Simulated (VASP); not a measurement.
# Rb (Pm-3m) in VASP: a series of runs, part 3 of 3

VASP 6.6.1. Earlier steps stand in the parts before.

### Step 5. Electric field gradients, LDA

This run uses another cell than the first one, of 96.93 Å³/atom.

Contents of INCAR:

```
SYSTEM = Rb
PREC = Accurate
ENCUT = 520
EDIFF = 1E-8
ISMEAR = -1
SIGMA = 0.08
LREAL = .FALSE.
LASPH = .TRUE.
NELM = 100
ALGO = Normal
ISIF = 2
LWAVE = .FALSE.
LCHARG = .FALSE.
LEFG = .TRUE.
NBANDS = 10
```

Contents of KPOINTS:

```
regular mesh
0
G
  10 10 10
  0 0 0
```

Contents of POSCAR:

```
Rb
1.0
    4.5936294374      0.0000000000      0.0000000000
    0.0000000000      4.5936294374      0.0000000000
    0.0000000000      0.0000000000      4.5936294374
Rb
1
Direct
    0.0000000000      0.0000000000      0.0000000000
```

Potentials or basis: VASP PAW LDA potentials, release 64 (Rb_sv).

On the command line:

```bash
> cat potpaw_LDA.64/Rb_sv/POTCAR > POTCAR
> mpirun -np 1 vasp_std > vasp.out
```

OUTCAR:

```text
SYSTEM = Rb
   PREC = Accurate
   ENCUT = 520
   EDIFF = 1E-8
   ISMEAR = -1
   LREAL = .FALSE.
   LASPH = .TRUE.
   NELM = 100
   ISIF = 2

 ion  position               nearest neighbor table
   1  0.000  0.000  0.000-

  LATTYP: Found a simple cubic cell.
 ALAT       =     4.5936294374

  Lattice vectors:

 A1 = (   4.5936294374,   0.0000000000,   0.0000000000)
 A2 = (   0.0000000000,   4.5936294374,   0.0000000000)
 A3 = (   0.0000000000,   0.0000000000,   4.5936294374)

Analysis of symmetry for initial positions (statically):
=====================================================================
 Subroutine PRICEL returns:
 Original cell was already a primitive cell.

 Routine SETGRP: Setting up the symmetry group for a
 simple cubic supercell.

 Subroutine GETGRP returns: Found 48 space group operations
 (whereof 48 operations were pure point group operations)
 out of a pool of 48 trial point group operations.

The static configuration has the point symmetry O_h .
[... 491 lines left out ...]
 -----------------------------------------------------------------------------
  energy-cutoff  :      520.00
  volume of cell :       96.93
      direct lattice vectors                 reciprocal lattice vectors
     4.593629437  0.000000000  0.000000000     0.217692788  0.000000000  0.000000000
     0.000000000  4.593629437  0.000000000     0.000000000  0.217692788  0.000000000
     0.000000000  0.000000000  4.593629437     0.000000000  0.000000000  0.217692788

 POSITION                                       TOTAL-FORCE (eV/Angst)
 -----------------------------------------------------------------------------------
      0.00000      0.00000      0.00000         0.000000      0.000000      0.000000
 -----------------------------------------------------------------------------------
    total drift:                                0.000000      0.000000     -0.000000

  FREE ENERGIE OF THE ION-ELECTRON SYSTEM (eV)
  ---------------------------------------------------
  free  energy   TOTEN  =        -0.9576400818 eV

  energy  without entropy=       -0.9403456482  energy(sigma->0) =       -0.94899287

 Electric field gradients (V/A^2)
---------------------------------------------------------------------
 ion       V_xx      V_yy      V_zz      V_xy      V_xz      V_yz
---------------------------------------------------------------------
   1       0.000     0.000    -0.000     0.000    -0.000     0.000
---------------------------------------------------------------------

 Electric field gradients after diagonalization (V/A^2)
 (convention: |V_zz| > |V_xx| > |V_yy|)
----------------------------------------------------------------------
 ion       V_xx      V_yy      V_zz     asymmetry (V_yy - V_xx)/ V_zz
----------------------------------------------------------------------
   1       0.000     0.000    -0.000       0.065
----------------------------------------------------------------------

           NMR quadrupolar parameters

 Cq : quadrupolar parameter    Cq=e*Q*V_zz/h
 eta: asymmetry parameters     (V_yy - V_xx)/ V_zz
 Q  : nuclear electric quadrupole moment in mb (millibarn)
----------------------------------------------------------------------
 ion       Cq(MHz)       eta       Q (mb)
----------------------------------------------------------------------
   1      -0.000       0.065       1.000
----------------------------------------------------------------------
```

OSZICAR:

```text
N       E                     dE             d eps       ncg     rms          rms(c)
DAV:   1     0.432849434997E+02    0.43285E+02   -0.32126E+03  1120   0.645E+02
DAV:   2     0.202520604605E+01   -0.41260E+02   -0.40282E+02  1244   0.125E+02
DAV:   3    -0.811840718153E+00   -0.28370E+01   -0.28289E+01  1482   0.330E+01
DAV:   4    -0.957710802689E+00   -0.14587E+00   -0.14526E+00  1640   0.619E+00
DAV:   5    -0.959768315602E+00   -0.20575E-02   -0.20558E-02  1466   0.730E-01    0.103E+00
DAV:   6    -0.958328470176E+00    0.14398E-02   -0.23672E-03  1562   0.253E-01    0.620E-01
DAV:   7    -0.957624564325E+00    0.70391E-03   -0.29008E-03  1418   0.274E-01    0.533E-02
DAV:   8    -0.957631728768E+00   -0.71644E-05   -0.16314E-04  1592   0.831E-02    0.321E-02
DAV:   9    -0.957640127290E+00   -0.83985E-05   -0.18660E-05  1426   0.308E-02    0.718E-03
DAV:  10    -0.957639917446E+00    0.20984E-06   -0.94186E-06  1444   0.168E-02    0.153E-03
DAV:  11    -0.957640055471E+00   -0.13803E-06   -0.40573E-07  1502   0.315E-03    0.105E-03
DAV:  12    -0.957640081567E+00   -0.26095E-07   -0.31589E-08  1340   0.940E-04    0.515E-04
DAV:  13    -0.957640081801E+00   -0.23431E-09   -0.87115E-10   698   0.205E-04
   1 F= -.95764008E+00 E0= -.94899287E+00  d E =-.172944E-01
```

stdout:

```text
POSCAR found type information on POSCAR Rb
 POSCAR found :  1 types and       1 ions
 scaLAPACK will be used
 LDA part: xc-table for (Slater(with rela. corr.)+CA(PZ))
 , standard interpolation
 POSCAR, INCAR and KPOINTS ok, starting setup
 FFT: planning ... GRIDC
 FFT: planning ... GRID_SOFT
 FFT: planning ... GRID
 WAVECAR not read
 entering main loop
ion   1
```

Wall time 60 s (1 thread of Intel Xeon 8259CL, shared host); peak memory 0.2 GiB.

What came out:

```yaml
Free_energy: -0.9576 eV
Pressure: -0.3 GPa
Band_gap_on_the_k_mesh: zero (an odd number of electrons rules out a gap without spin polarisation)
Largest_electric_field_gradient_by_atom: under 0.05 V/Å² on every atom
```

### Step 6. Overview

```tsv
level	potentials or basis	cell	gap on the mesh (eV)	pressure (GPa)
PBE	VASP PAW PBE potentials, release 64 (Rb_sv)	a = 4.562 Å, 1 atom	none	0.1
PBE	VASP PAW PBE potentials, release 64 (Rb_sv)	a = 4.594 Å, 1 atom	none	0.0
LDA	VASP PAW LDA potentials, release 64 (Rb_sv)	a = 4.594 Å, 1 atom	none	-0.3
```

Alike in all rows: task electric field gradients; no spin polarisation; k mesh 10 × 10 × 10; cutoff (eV) 520; smearing fermi-dirac 0.08 eV.

Absolute energies hang on the potentials; compare differences alone.
